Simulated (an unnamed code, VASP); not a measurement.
## MnO in VASP and in the unnamed code

File INCAR:

```
SYSTEM = MnO
PREC = Accurate ; ENCUT = 520
EDIFF = 1E-8 ; ISMEAR = -1
SIGMA = 0.05 ; LREAL = .FALSE.
LASPH = .TRUE. ; NELM = 150
ALGO = Normal ; ISIF = 2
LWAVE = .FALSE. ; LCHARG = .FALSE.
ISPIN = 2 ; MAGMOM = 4 0
LORBIT = 11 ; LMAXMIX = 4
GGA = CA ; LEFG = .TRUE.
NBANDS = 20
```

The input KPOINTS:

```
Automatic mesh
0
G
  14 14 14
  0 0 0
```

The input POSCAR:

```
MnO
1.0
    0.0000000000      2.4001540386      2.4001540386
    2.4001540386      0.0000000000      2.4001540386
    2.4001540386      2.4001540386      0.0000000000
Mn O
1 1
Direct
    0.0000000000      0.0000000000      0.0000000000
    0.2500000000      0.2500000000      0.2500000000
```

Input for the unnamed code:

```yaml
crystal:
  lattice:
    - [0.0, 2.4001540386, 2.4001540386]
    - [2.4001540386, 0.0, 2.4001540386]
    - [2.4001540386, 2.4001540386, 0.0]
  atoms:
    - { symbol: Mn, position: [0.0, 0.0, 0.0], spin: 4.0 }
    - { symbol: O, position: [0.25, 0.25, 0.25] }
magnetization:
  spin_polarized: true
kpoints:
  mp_grid: { grid: [14, 14, 14] }
  band_path:
    path:
      - [0.0, 0.0, 0.0]
      - [-0.5, -0.5, 0.0]
      - [-0.375, -0.375, 0.25]
      - [-0.375, 0.0, 0.375]
      - [0.0, 0.0, 0.0]
      - [0.0, 0.0, 0.5]
      - [-0.5, -0.25, 0.25]
      - [-0.5, -0.5, 0.0]
    npoints: 5
scf:
  occupations: { method: fermi_dirac, width: 0.05 }
hamiltonian:
  xc: lda
  pseudopotentials: { kind: paw }
output:
  forces: true
  stress: true
  eigenvalues: true
  efg: { contact_densities: true }
```

Alike in both runs: task electric field gradients; functional LDA; k mesh 14 × 14 × 14; occupations fermi-dirac, width 0.05 eV; collinear spin.

|  | VASP | unnamed code |
| --- | --- | --- |
| version | VASP 6.6.1 | unnamed code |
| potentials or method | VASP PAW LDA potentials, release 64 (Mn_pv, O) | PAW with the unnamed code's default frozen-core files, scalar-relativistic |
| plane-wave cutoff (eV) | 520 | 420 |
| valence electrons in the cell | 19 | 21 |

VASP gave:

| Quantity | Value |
| --- | --- |
| pressure (GPa) | -11.7 |
| net moment per atom (μB) | 2.41 |
| size of the moment on the site where the two differ most (μB) | 4.27 |

Estimate the unnamed code's values.

pressure (GPa): -10.8; net moment per atom (μB): 2.45; size of the moment on the site where the two differ most (μB): 3.90.

LDA's correlation is that of Perdew and Zunger in VASP and of Perdew and Wang (1992) in the unnamed code. Site moments also hang on the region over which each program counts them. VASP's potentials hold 19 valence electrons a cell and the unnamed code's 21, so a difference there can come from the potentials and not from the codes.
